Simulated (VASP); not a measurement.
Here is a VASP 6.6.1 calculation.

The input INCAR:

```
PREC = Accurate ; ENCUT = 520
EDIFF = 1E-6 ; ISMEAR = 0
SIGMA = 0.03 ; LREAL = F
LASPH = T ; NELM = 100
ALGO = Normal ; ISIF = 2
LWAVE = F ; LCHARG = F
GGA = CA ; NBANDS = 36
```

KPOINTS

```
regular mesh
0
Gamma
  8 8 2
```

File POSCAR:

```
Si
1.0
    1.8019964277     -5.3142214289      0.0119210239
    1.9503067719      5.3671744582      0.1787098965
    0.6307240113      0.1970300468     12.6808203742
Si
12
Direct
    0.7743388044      0.2608537167      0.9447531297
    0.2254732325      0.7390081820      0.0552509406
    0.7424220373      0.2251803033      0.5559610747
    0.2574481321      0.7746426840      0.4440640332
    0.3953935005      0.5356935866      0.1588124027
    0.6046562909      0.4643904896      0.8411826693
    0.4484175885      0.6005481948      0.3412493620
    0.5516800995      0.3995080962      0.6587552459
    0.9844015504      0.0456679462      0.9088433283
    0.0156502467      0.9544437197      0.0911314558
    0.9584389408      0.0110606568      0.5900977165
    0.0416795764      0.9890024242      0.4098986413
```

Potentials or basis: VASP PAW LDA potentials, release 64 (Si).

Command:

```bash
$ cat potpaw_LDA.64/Si/POTCAR > POTCAR
$ mpirun -np 1 vasp_std > vasp.out
```

**Question.** Estimate the largest force.

**Answer.** 0.009 eV/Å.

**Question.** What does it give for the band gap on the k mesh?

**Answer.** 0.22 eV (least direct gap 0.63 eV).

**Question.** Estimate the pressure.

**Answer.** -0.2 GPa.

Stress tensor (GPa, compression positive):
```
 1.40 -1.42 -3.79
-1.42 -0.79 -1.21
-3.79 -1.21 -1.19
```

A k mesh can miss the band edges.

The LDA single point behind this (12 atoms in its input) took 17 min of wall time on one MPI rank of Intel Xeon Platinum 8259CL (Skylake/Cascade Lake). The host was shared with other jobs, which can slow a run.
